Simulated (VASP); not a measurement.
# Al16SiH4 in VASP: notebook

Runs on Al16SiH4. Level: PBE+D3(BJ). Tasks: single point.

All numbers are computed with VASP 6.6.1; they aren't measurements. Logs are shortened: lines on timing, memory, paths and dates and some standing lists are left out, and cuts for length are marked.

### 1 The cell of the first run

The cell holds a slab with vacuum, 21 atoms: a = 5.728 Å, b = 5.728 Å, c = 20.015 Å, α = 90.00°, β = 90.00°, γ = 60.00°.

### 2 Single point, PBE+D3(BJ)

File INCAR:

```
SYSTEM = Al16SiH4
ALGO = Normal ; EDIFF = 1E-6
ENCUT = 400 ; GGA = PE
GGA_COMPAT = .FALSE. ; ISIF = 2
ISMEAR = 0 ; IVDW = 12
LASPH = .TRUE. ; LCHARG = .FALSE.
LREAL = .FALSE. ; LWAVE = .FALSE.
NBANDS = 44 ; NELM = 120
NELMDL = -8 ; PREC = Accurate
SIGMA = 0.1
```

File KPOINTS:

```
k-points
0
G
  3 3 1
  0 0 0
```

File POSCAR:

```
Al16SiH4
1.0
    5.7275650000      0.0000000000      0.0000000000
    2.8637820000      4.9602170000      0.0000000000
    0.0000000000      0.0000000000     20.0148060000
Al Si H
16 1 4
Direct
    0.0000000000      0.0000000000      0.0499630124
    0.4999999127      0.0000000000      0.0499630124
    0.0000000504      0.4999998992      0.0499630124
    0.5000001377      0.4999998992      0.0499630124
    0.1660924319      0.1671624447      0.1671913283
    0.6658228098      0.1673299777      0.1672190078
    0.1659075094      0.6670996450      0.1672318982
    0.6661286455      0.6671750450      0.1671492094
   -0.1680165696      0.3342303371      0.2859055441
    0.3318603436      0.3341156244      0.2857872817
   -0.1679846985      0.8339102906      0.2860392451
    0.3319833935      0.8342302363      0.2859782903
   -0.0020244661      0.0009767718      0.4031507975
    0.4978973661      0.0013487313      0.4031213693
   -0.0015952194      0.5008222423      0.4032556199
    0.4977763078      0.5008603454      0.4028129975
    0.6369971306      0.6501401048      0.5836978885
    0.4339162764      0.9294147817      0.5625122222
    0.5607568727      0.4555554727      0.5556897229
    0.9084388409      0.5822710982      0.5578290891
    0.6448996410      0.6326065977      0.6582911670
```

Potentials or basis: VASP PAW PBE potentials, release 64 (Al, Si, H).

The run is started by

```
$ cat potpaw_PBE.64/Al/POTCAR potpaw_PBE.64/Si/POTCAR potpaw_PBE.64/H/POTCAR > POTCAR
$ mpirun -np 1 vasp_std > vasp.out
```

OUTCAR:

```text
SYSTEM = Al16SiH4
   EDIFF = 1E-6
   ENCUT = 400
   GGA = PE
   ISIF = 2
   ISMEAR = 0
   IVDW = 12
   LASPH = .TRUE.
   LREAL = .FALSE.
   NELM = 120
   NELMDL = -8
   PREC = Accurate
 IVDW          = 12

 ion  position               nearest neighbor table
   1  0.000  0.000  0.050-   2 2.86   4 2.86   3 2.86   3 2.86   2 2.86   4 2.86   7 2.87   5 2.87
                             6 2.87
   2  0.500  0.000  0.050-   1 2.86   3 2.86   4 2.86   4 2.86   1 2.86   3 2.86   8 2.87   6 2.87
                             5 2.87
   3  0.000  0.500  0.050-   4 2.86   2 2.86   1 2.86   1 2.86   4 2.86   2 2.86   5 2.87   7 2.87
                             8 2.87
   4  0.500  0.500  0.050-   3 2.86   1 2.86   2 2.86   2 2.86   3 2.86   1 2.86   6 2.87   8 2.87
                             7 2.87
   5  0.166  0.167  0.167-   6 2.86   7 2.86   8 2.86   8 2.86   7 2.86   6 2.86   3 2.87   1 2.87
                             2 2.87  10 2.89  12 2.89   9 2.90
   6  0.666  0.167  0.167-   5 2.86   7 2.86   8 2.86   8 2.86   7 2.86   5 2.86   4 2.87   2 2.87
                             1 2.87   9 2.89  10 2.89  11 2.90
   7  0.166  0.667  0.167-   8 2.86   6 2.86   5 2.86   5 2.86   6 2.86   8 2.87   1 2.87   3 2.87
                             4 2.87  10 2.89  12 2.89  11 2.90
   8  0.666  0.667  0.167-   7 2.86   5 2.86   6 2.86   6 2.86   5 2.86   7 2.87   2 2.87   4 2.87
                             3 2.87   9 2.89  11 2.90  12 2.90
   9  0.832  0.334  0.286-  11 2.86  10 2.86  12 2.86  12 2.86  10 2.86  11 2.87  16 2.87  13 2.87
                            15 2.87   6 2.89   8 2.89   5 2.90
  10  0.332  0.334  0.286-   9 2.86  11 2.86  12 2.86  12 2.86   9 2.86  11 2.86  16 2.87  14 2.87
                            15 2.87   5 2.89   7 2.89   6 2.89
  11  0.832  0.834  0.286-   9 2.86  10 2.86  12 2.86  12 2.86  10 2.86   9 2.87  13 2.87  15 2.87
                            14 2.87   8 2.90   6 2.90   7 2.90
  12  0.332  0.834  0.286-  10 2.86  11 2.86   9 2.86   9 2.86  16 2.86  11 2.86  10 2.86  14 2.87
                            13 2.87   5 2.89   7 2.89   8 2.90
  13  0.998  0.001  0.403-  14 2.86  15 2.86  16 2.86  16 2.86  15 2.86  14 2.86  11 2.87   9 2.87
                            12 2.87
  14  0.498  0.001  0.403-  16 2.86  15 2.86  13 2.86  13 2.86  15 2.87  16 2.87  12 2.87  11 2.87
                            10 2.87
  15  0.998  0.501  0.403-  16 2.86  14 2.86  13 2.86  13 2.86  14 2.87  16 2.87  11 2.87   9 2.87
                            10 2.87
  16  0.498  0.501  0.403-  15 2.86  14 2.86  13 2.86  12 2.86  13 2.86  10 2.87  14 2.87  15 2.87
                             9 2.87
  17  0.637  0.650  0.584-  18 1.49  20 1.49  19 1.49  21 1.50
  18  0.434  0.929  0.563-  17 1.49
  19  0.561  0.456  0.556-  17 1.49
  20  0.908  0.582  0.558-  17 1.49
  21  0.645  0.633  0.658-  17 1.50

  LATTYP: Found a hexagonal cell.
 ALAT       =     5.7275649303
 C/A-ratio  =     3.4944703803

  Lattice vectors:

 A1 = (  -2.8637820000,  -4.9602170000,   0.0000000000)
 A2 = (   5.7275650000,   0.0000000000,   0.0000000000)
 A3 = (   0.0000000000,   0.0000000000,  20.0148060000)

Analysis of symmetry for initial positions (statically):
=====================================================================
 Subroutine PRICEL returns:
 Original cell was already a primitive cell.

 Routine SETGRP: Setting up the symmetry group for a
 hexagonal supercell.

 Subroutine GETGRP returns: Found  1 space group operations
 (whereof  1 operations were pure point group operations)
 out of a pool of 24 trial point group operations.

The static configuration has the point symmetry C_1 .

Analysis of symmetry for dynamics (positions and initial velocities):
=====================================================================
 Subroutine PRICEL returns:
 Original cell was already a primitive cell.

 Routine SETGRP: Setting up the symmetry group for a
 hexagonal supercell.

 Subroutine GETGRP returns: Found  1 space group operations
 (whereof  1 operations were pure point group operations)
 out of a pool of 24 trial point group operations.

The dynamic configuration has the point symmetry C_1 .

 Subroutine INISYM returns: Found  1 space group operations
 (whereof  1 operations are pure point group operations),
 and found     1 'primitive' translations

----------------------------------------------------------------------------------------

                                     Primitive cell

  volume of cell :     568.6199

  direct lattice vectors                    reciprocal lattice vectors
     5.727565000  0.000000000  0.000000000     0.174594265 -0.100802024  0.000000000
     2.863782000  4.960217000  0.000000000     0.000000000  0.201604083  0.000000000
     0.000000000  0.000000000 20.014806000     0.000000000  0.000000000  0.049963012

  length of vectors
     5.727565000  5.727564930 20.014806000     0.201604081  0.201604083  0.049963012

  position of ions in fractional coordinates (direct lattice)
     0.000000000  0.000000000  0.049963012
     0.499999913  0.000000000  0.049963012
     0.000000050  0.499999899  0.049963012
     0.500000138  0.499999899  0.049963012
     0.166092432  0.167162445  0.167191328
     0.665822810  0.167329978  0.167219008
[... 13 lines left out ...]
     0.908438841  0.582271098  0.557829089
     0.644899641  0.632606598  0.658291167

  ion indices of the primitive-cell ions
   primitive index   ion index
                 1           1
                 2           2
                 3           3
                 4           4
                 5           5
                 6           6
[... 13 lines left out ...]
                20          20
                21          21

----------------------------------------------------------------------------------------

 KPOINTS: k-points

Automatic generation of k-mesh.
 Grid dimensions read from file:
 generate k-points for:    3    3    1

 Generating k-lattice:

  Cartesian coordinates                     Fractional coordinates (reciprocal lattice)
     0.058198088 -0.033600675  0.000000000     0.333333333  0.000000000  0.000000000
     0.000000000  0.067201361  0.000000000     0.000000000  0.333333333  0.000000000
     0.000000000  0.000000000  0.049963012     0.000000000  0.000000000  1.000000000

  Length of vectors
     0.067201360  0.067201361  0.049963012

  Shift w.r.t. Gamma in fractional coordinates (k-lattice)
     0.000000000  0.000000000  0.000000000

 Subroutine IBZKPT returns following result:
 ===========================================

 Found      5 irreducible k-points:

 Following reciprocal coordinates:
            Coordinates               Weight
  0.000000  0.000000  0.000000      1.000000
  0.333333  0.000000  0.000000      2.000000
  0.333333  0.333333  0.000000      2.000000
  0.000000  0.333333  0.000000      2.000000
 -0.333333  0.333333  0.000000      2.000000
   k-points           NKPTS =      5   k-points in BZ     NKDIM =      5   number of bands    NBANDS=     44
   number of dos      NEDOS =    301   number of ions     NIONS =     21
   total plane-waves  NPLWV = 224000
   dimension x,y,z NGX =    40 NGY =   40 NGZ =  140
   dimension x,y,z NGXF=    80 NGYF=   80 NGZF=  280
   ions per type =              16   1   4
   NGX,Y,Z   is equivalent  to a cutoff of  11.61, 11.61, 11.63 a.u.
   NGXF,Y,Z  is equivalent  to a cutoff of  23.22, 23.22, 23.26 a.u.
 SYSTEM =  Al16SiH4
   PREC   = accura    normal or accurate (medium, high low for compatibility)
   ISTART =      0    job   : 0-new  1-cont  2-samecut
   ICHARG =      2    charge: 1-file 2-atom 10-const
   ISPIN  =      1    spin polarized calculation?
   LNONCOLLINEAR =      F non collinear calculations
   LSORBIT =      F    spin-orbit coupling
   LASPH  =      T    aspherical Exc in radial PAW
   ENCUT  =  400.0 eV  29.40 Ry    5.42 a.u.   9.34  9.34 32.64*2*pi/ulx,y,z
   NELM   =    120;   NELMIN=  2; NELMDL= -8     # of ELM steps
   EDIFF  = 0.1E-05   stopping-criterion for ELM
   LREAL  =      F    real-space projection
   EDIFFG = 0.1E-04   stopping-criterion for IOM
   NSW    =      0    number of steps for IOM
   IBRION =     -1    ionic relax: 0-MD 1-quasi-New 2-CG
   NFREE  =      0    steps in history (QN), initial steepest desc. (CG)
   ISIF   =      2    stress and relaxation
   ISYM   =      2    0-nonsym 1-usesym 2-fastsym
   POTIM  = 0.5000    time-step for ionic-motion
   TEBEG  =    0.0;   TEEND  =   0.0 temperature during run
   PSTRESS=    0.0 pullay stress
   NELECT =      56.0000    total number of electrons
   NUPDOWN=      -1.0000    fix difference up-down
   EMIN   =  10.00;   EMAX   =-10.00  energy-range for DOS
   EFERMI =   0.00;   METHOD = LEGACY
   ISMEAR =     0;   SIGMA  =   0.10  broadening in eV -4-tet -1-fermi 0-gaus
   EFERMI_NEDOS =   21; number of points for ismear=-14 and -15
   IALGO  =     38    algorithm
   IMIX   =      4    mixing-type and parameters
     AMIX     =   0.40;   BMIX     =  1.00
     AMIX_MAG =   1.60;   BMIX_MAG =  1.00
  volume/ion in A,a.u.               =      27.08       182.73
  Fermi-wavevector in a.u.,A,eV,Ry     =   0.756015  1.428660  7.776518  0.571558
  Thomas-Fermi vector in A             =   1.854039
   LORBIT       =      0    0 simple, 1 ext, 2 COOP (PROOUT), +10 PAW based schemes
   GGA     = PE    functional components
   LHFCALC =     F    Hartree Fock is set to
   AEXX    =    0.0000 exact exchange contribution
   IVDW    =    12    specifies the selected vdW correction
   LEPSILON=     F    determine dielectric tensor
   LRPA    =     F    only Hartree local field effects (RPA)
 non-spin polarized calculation
 Gauss-broadening in eV      SIGMA  =   0.10
  energy-cutoff  :      400.00
  volume of cell :      568.62
 maximum number of plane-waves:     10337
 NGX is ok and might be reduce to    40

 number of electron      55.9999998 magnetization

 Free energy of the ion-electron system (eV)
  ---------------------------------------------------
  ext. energy  EPLUGINS =         0.00000000
  ---------------------------------------------------
  free energy    TOTEN  =       -76.17082789 eV

  energy without entropy =      -76.11449643  energy(sigma->0) =      -76.14266216

 E-fermi :   2.1997     XC(G=0):  -6.4901

 val. band max:        2.1630049758   @ k =   0.0000   0.0000   0.0000
 cond. band min:       2.2081310562   @ k =   0.0000   0.3333   0.0000
 fundamental gap:      0.0451260804
 Fermi energy:         2.1997453003

 k-point     1 :       0.0000    0.0000    0.0000
  band No.  band energies     occupation
      1      -8.5913      2.00000
      2      -7.6544      2.00000
      3      -7.4525      2.00000
      4      -5.9801      2.00000
      5      -3.8147      2.00000
      6      -2.7442      2.00000
[... 32 lines left out ...]
     39       4.3995      0.00000
     40       4.4903      0.00000

 k-point     2 :       0.3333    0.0000    0.0000
  band No.  band energies     occupation
      1      -7.9266      2.00000
      2      -7.4516      2.00000
      3      -6.9407      2.00000
      4      -5.9448      2.00000
      5      -5.3300      2.00000
      6      -4.9842      2.00000
[... 32 lines left out ...]
     39       4.3159      0.00000
     40       4.8038      0.00000

 k-point     3 :       0.3333    0.3333    0.0000
  band No.  band energies     occupation
      1      -7.9266      2.00000
      2      -7.4519      2.00000
      3      -6.9408      2.00000
      4      -5.9449      2.00000
      5      -5.3301      2.00000
      6      -4.9843      2.00000
[... 32 lines left out ...]
     39       4.3196      0.00000
     40       4.8032      0.00000

 k-point     4 :       0.0000    0.3333    0.0000
  band No.  band energies     occupation
      1      -7.9266      2.00000
      2      -7.4520      2.00000
      3      -6.9407      2.00000
      4      -5.9448      2.00000
      5      -5.3299      2.00000
      6      -4.9841      2.00000
[... 32 lines left out ...]
     39       4.3191      0.00000
     40       4.8006      0.00000

 k-point     5 :      -0.3333    0.3333    0.0000
  band No.  band energies     occupation
      1      -7.4235      2.00000
      2      -6.6038      2.00000
      3      -6.5999      2.00000
      4      -6.5989      2.00000
      5      -5.6383      2.00000
      6      -5.6348      2.00000
[... 32 lines left out ...]
     39       5.0445      0.00000
     40       5.0520      0.00000
 [bands above 40 left out]

------------------------ aborting loop because EDIFF is reached ----------------------------------------

 Edisp (eV)   -4.33448

 E8    (eV) :    -1.9552

  FORCE on cell =-STRESS in cart. coord.  units (eV):
  Direction    XX          YY          ZZ          XY          YZ          ZX
  --------------------------------------------------------------------------------------
  -------------------------------------------------------------------------------------
  Total     -11.95778   -11.92769    -0.51365     0.05868    -0.02007     0.06297
  in kB     -33.69294   -33.60817    -1.44729     0.16535    -0.05656     0.17744
  external pressure =      -22.92 kB  Pullay stress =        0.00 kB

 VOLUME and BASIS-vectors are now :
 -----------------------------------------------------------------------------
  energy-cutoff  :      400.00
  volume of cell :      568.62
      direct lattice vectors                 reciprocal lattice vectors
     5.727565000  0.000000000  0.000000000     0.174594265 -0.100802024  0.000000000
     2.863782000  4.960217000  0.000000000     0.000000000  0.201604083  0.000000000
     0.000000000  0.000000000 20.014806000     0.000000000  0.000000000  0.049963012

 POSITION                                       TOTAL-FORCE (eV/Angst)
 -----------------------------------------------------------------------------------
      0.00000      0.00000      1.00000        -0.001141      0.001604      0.012392
      2.86378      0.00000      1.00000        -0.000847      0.000943      0.004116
      1.43189      2.48011      1.00000        -0.001610      0.001810      0.001399
      4.29567      2.48011      1.00000        -0.000759      0.000845     -0.002499
      1.43002      0.82916      3.34630        -0.000336     -0.000871     -0.000641
      4.29274      0.82999      3.34686        -0.000467     -0.000836     -0.000635
[... 13 lines left out ...]
      6.87064      2.88819     11.16484        -0.001373     -0.002955      0.007099
      5.50535      3.13787     13.17557        -0.000674      0.002423     -0.004428
 -----------------------------------------------------------------------------------
    total drift:                               -0.000025     -0.000104     -0.000295

  FREE ENERGIE OF THE ION-ELECTRON SYSTEM (eV)
  ---------------------------------------------------
  free  energy   TOTEN  =       -80.5053120955 eV

  energy  without entropy=      -80.4489806293  energy(sigma->0) =      -80.47714636
```

Run time: 3.2 min. Hardware: 1 thread of Intel Xeon 8481C, shared host; peak memory 0.54 GiB.

Results:

```
Free energy                : -80.5053 eV
Largest force              : 0.013 eV/Å
Band gap on the k mesh     : zero (bands 28 and 29 overlap by 0.49 eV)
Dispersion energy per atom : -0.206 eV
```

Forces in eV/Å, atoms in the order of the input:
```
Al  -0.001  0.002  0.012
Al  -0.001  0.001  0.004
Al  -0.002  0.002  0.001
Al  -0.001  0.001 -0.002
Al   0.000 -0.001 -0.001
Al   0.000 -0.001 -0.001
Al   0.000  0.000 -0.001
Al  -0.001  0.000 -0.001
Al   0.000 -0.001  0.002
Al   0.000 -0.001  0.001
Al   0.000  0.000  0.001
Al   0.000  0.000  0.001
Al   0.000 -0.001 -0.003
Al   0.000 -0.001 -0.003
Al   0.000 -0.001 -0.006
Al   0.000 -0.001 -0.005
Si   0.001  0.000 -0.006
H    0.005 -0.003  0.000
H    0.003  0.004  0.002
H   -0.001 -0.003  0.007
H   -0.001  0.002 -0.004
```

Caveat: the k points lie up to 0.42 Å⁻¹ apart; there is no dipole correction, which matters where the two faces differ.

[end of part 1 of 3]

The gap in the log of VASP goes by the Fermi energy; the results here count the filled bands.